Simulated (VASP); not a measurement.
A run of VASP 6.6.1 is set up as follows.

The input INCAR:

```
SYSTEM = Ta2Sn3
PREC = Accurate
ENCUT = 500
EDIFF = 1E-6
ISMEAR = 0
SIGMA = 0.2
LREAL = .False.
LASPH = .True.
NELM = 120
ALGO = Normal
ISIF = 2
LWAVE = .False.
LCHARG = .True.
GGA = PE
LELF = .True.
LVHAR = .True.
NBANDS = 40
GGA_COMPAT = .False.
```

File KPOINTS:

```
Automatic mesh
0
Gamma
  4 4 2
  0 0 0
```

Contents of POSCAR:

```
Ta2Sn3
1.0
    4.3323999535      0.0000000000      0.0000000000
   -2.1661999768      3.7519684191      0.0000000000
    0.0000000000      0.0000000000      7.2439840340
Ta Sn
2 3
Direct
    0.3333333333      0.6666666667      0.1751608076
    0.6666666667      0.3333333333      0.8248391924
    0.3333333333      0.6666666667      0.6142466609
    0.0000000000      0.0000000000      0.0000000000
    0.6666666667      0.3333333333      0.3857533391
```

Potentials or basis: VASP PAW PBE potentials, release 64 (Ta_pv, Sn_d).

Command:

```bash
$ cat potpaw_PBE.64/Ta_pv/POTCAR potpaw_PBE.64/Sn_d/POTCAR > POTCAR
$ mpirun -np 1 vasp_std > vasp.out
```

(1) Predict the pressure.

(2) Predict the largest force.

(3) Predict the band gap on the k mesh.

Answers

(1) -0.1 GPa.

(2) 0.049 eV/Å.

(3) zero (bands 32 and 33 overlap by 0.15 eV).

Caveat: the k points lie up to 0.43 Å⁻¹ apart; spin-orbit coupling is left out, which moves the levels of the heavy elements.

Time and hardware: the PBE single point behind this (5 atoms in its input) needed 76 s of wall time on one MPI rank of Intel Xeon 8481C. The host was shared with other jobs.
